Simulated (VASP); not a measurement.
Crystal: Ba2Ho3Te.

```
CELL_PARAMETERS angstrom
5.24948 0.00000 0.00000
-2.62474 4.54619 0.00000
0.00000 0.00000 8.41939
ATOMIC_POSITIONS crystal
Ba 0.66667 0.33333 0.74281
Ba 0.33333 0.66667 0.25719
Ho 0.66667 0.33333 0.35400
Ho 0.33333 0.66667 0.64600
Ho 0.00000 0.00000 0.50000
Te 0.00000 0.00000 0.00000
```

The cell was generated, and may not be a known phase.

| Item | Value |
| --- | --- |
| Program | VASP 6.6.1 |
| Task | relaxation of cell and atoms |
| Functional | PBE |
| Potentials or basis | VASP PAW PBE potentials, release 64 (Ba_sv, Ho_3, Te), 4f in core |
| Cutoff | 500 eV |
| k mesh | 4 × 4 × 2 |
| Occupations | gaussian, width 0.2 eV |
| Spin | no spin polarisation |

At the start: pressure 6.1 GPa; volume 33.49 Å³/atom.

Q: How do energy, volume and symmetry change on relaxing?

A: Over 23 steps the energy falls by 581.3 meV/atom and the volume is 43.62 Å³/atom (+30.3 %); space group P-3m1 (No. 164, to 0.1 Å) before and after.

Step by step:
| step | energy change (eV) | largest force (eV/Å) | pressure (GPa) | volume (Å³) |
| --- | --- | --- | --- | --- |
| 1 | 0.0000 | 2.2129 | 6.14 | 200.93 |
| 2 | -1.2142 | 1.3179 | -0.04 | 240.33 |
| 3 | -1.2663 | 1.0988 | -1.32 | 254.79 |
| 4 | -1.2678 | 1.1352 | -1.11 | 252.13 |
| 5 | -1.5180 | 1.1583 | -0.94 | 246.49 |
| 6 | -2.1822 | 1.2081 | -0.13 | 229.41 |
| 7 | -2.4355 | 0.5994 | 3.53 | 194.48 |
| 8 | -2.5567 | 0.8981 | 1.85 | 205.79 |
| 9 | -2.7745 | 0.4215 | 0.76 | 213.20 |
| 10 | -2.8399 | 0.4357 | -0.12 | 220.34 |
| 11 | -2.9435 | 0.4154 | 0.05 | 221.01 |
| 12 | -3.1171 | 0.4754 | 0.90 | 221.99 |
| 13 | -3.2059 | 0.4651 | -0.35 | 236.23 |
| 14 | -3.2116 | 0.4760 | -0.69 | 240.78 |
| 15 | -3.2971 | 0.4393 | -0.14 | 240.90 |
| 16 | -3.3426 | 0.4219 | 0.61 | 240.68 |
| 17 | -3.3445 | 0.4183 | 0.88 | 240.53 |
| 18 | -3.3905 | 0.3238 | 0.53 | 246.96 |
| 19 | -3.4333 | 0.3608 | -0.11 | 262.15 |
| 20 | -3.4565 | 0.2942 | -0.09 | 263.95 |
| 21 | -3.4763 | 0.1609 | -0.06 | 267.21 |
| 22 | -3.4809 | 0.1379 | -0.03 | 265.84 |
| 23 | -3.4876 | 0.0716 | 0.09 | 261.72 |

Final structure:
```cif
data_structure
_symmetry_space_group_name_H-M 'P 1'
_symmetry_Int_Tables_number 1
_cell_length_a 5.5472
_cell_length_b 5.5472
_cell_length_c 9.8212
_cell_angle_alpha 90.000
_cell_angle_beta 90.000
_cell_angle_gamma 120.000
_cell_volume 261.72
loop_
_atom_site_label
_atom_site_type_symbol
_atom_site_fract_x
_atom_site_fract_y
_atom_site_fract_z
_atom_site_occupancy
Ba1 Ba 0.66667 0.33333 0.82710 1
Ba2 Ba 0.33333 0.66667 0.17290 1
Ho1 Ho 0.66667 0.33333 0.43660 1
Ho2 Ho 0.33333 0.66667 0.56340 1
Ho3 Ho 0.00000 0.00000 0.50000 1
Te1 Te 0.00000 0.00000 0.00000 1
```

Caveat: the k points lie up to 0.33 Å⁻¹ apart in the final cell, too coarse for converged energies and pressures of a metal; the volume moved by over 15 % at a fixed basis, so the end points are rough; the relaxation stopped at a loose force limit of 0.08 eV/Å, so its end isn't a converged minimum.

Time and hardware: the PBE cell relaxation behind this (6 atoms in its input) took 22 min of wall time on one MPI rank of Intel Xeon Platinum 8488C (Sapphire Rapids). The command was `mpirun -np 1 vasp_std > vasp.out`. The host was shared with other jobs.
